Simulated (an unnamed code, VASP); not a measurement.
## Two plane-wave programs on Mg

The input INCAR:

```
SYSTEM = Mg
  ALGO = Normal
  EDIFF = 1E-7
  ENCUT = 520
  ISIF = 2
  ISMEAR = -1
  LASPH = .True.
  LCHARG = .False.
  LREAL = .False.
  LWAVE = .False.
  NBANDS = 7
  NELM = 60
  PREC = Accurate
  SIGMA = 0.1
```

The input KPOINTS:

```
k-points
0
Gamma
  12 12 12
  0 0 0
```

POSCAR

```
Mg
1.0
    3.0349882843      0.0000000000      0.0000000000
    0.0000000000      3.0349882843      0.0000000000
    0.0000000000      0.0000000000      3.0349882843
Mg
1
Direct
    0.0000000000      0.0000000000      0.0000000000
```

Input for the unnamed code:

```yaml
crystal:
  lattice:
    - [3.0349882843, 0.0, 0.0]
    - [0.0, 3.0349882843, 0.0]
    - [0.0, 0.0, 3.0349882843]
  atoms:
    - { symbol: Mg, position: [0.0, 0.0, 0.0] }
hamiltonian:
  xc: lda
  pseudopotentials:
    kind: paw
    paw:
      Mg: "pseudopotentials/Mg.paw"
basis:
  ecutwfc: 420
  fft_grid_basis: typed
kpoints:
  mp_grid: { grid: [12, 12, 12], shift: [0, 0, 0] }
magnetization:
  spin_polarized: false
scf:
  occupations: { method: fermi_dirac, width: 0.1 }
  lower_state_search: "off"
output:
  stress: true
  write_density: true
  write_potential: true
  elf: true
  volumetric_format: npy
```

Alike in both runs: task single point; functional LDA; k mesh 12 × 12 × 12; occupations fermi-dirac, width 0.1 eV; no spin polarisation.

|  | VASP | unnamed code |
| --- | --- | --- |
| version | VASP 6.6.1 | unnamed code |
| potentials or method | VASP PAW LDA potentials, release 64 (Mg), cutoff 520 eV | plane waves (420 eV) with PAW, scalar-relativistic |
| valence electrons in the cell | 2 | 10 |

VASP gave:

| Quantity | Value |
| --- | --- |
| pressure (GPa) | -1.8 |

Task: Which values does the unnamed code return?

Result: Pressure (GPa): -1.6.

LDA's correlation is that of Perdew and Zunger in VASP and of Perdew and Wang (1992) in the unnamed code. VASP's potentials hold 2 valence electrons a cell and the unnamed code's 10, so a difference there can come from the potentials and not from the codes.
